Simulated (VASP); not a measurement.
Runs of VASP 6.6.1 on Ru. The structure is that of space group Fm-3m (No. 225), or close to it. The cells are those of the table. This isn't the form of Ru at room conditions, which is hcp.

| cell | gap on the mesh (eV) | pressure (GPa) | moment (μB) |
| --- | --- | --- | --- |
| a = 2.765 Å, angles 60.0°, 1 atom | none | -19.7 | 0.00 |
| a = 2.659 Å, angles 60.0°, 1 atom | none | (a) | 0.00 |
| a = 2.583 Å, angles 60.0°, 1 atom | none | 53.1 | 0.00 |
| a = 2.621 Å, angles 60.0°, 1 atom | none | 30.6 | 0.00 |
| a = 2.730 Å, angles 60.0°, 1 atom | none | (b) | 0.00 |

Alike in all rows: task single point; level PBE; potentials or basis VASP PAW PBE potentials, release 64 (Ru_pv); spin collinear, ferromagnetic start; k mesh 23 × 23 × 23; cutoff (eV) 520; smearing fermi-dirac 0.05 eV.

Q: Estimate the missing entries.

A: (a) 13.4; (b) -11.5.

Caveats: the cell stands under pressure (at least some runs); the cell stands under tension (at least some runs).

A k mesh can miss the band edges, and the runs leave out spin-orbit coupling on Ru.

A gap of «none» marks levels without a gap at the run's occupations.

Time and hardware: 5 timed runs behind this (PBE single point) took 48 to 66 s of wall time each (median 53 s), on one MPI rank of Intel Xeon 6975P-C (Granite Rapids). Launch command: `mpirun -np 1 vasp_std > vasp.out`. The hosts were shared with other jobs, which can slow a run.
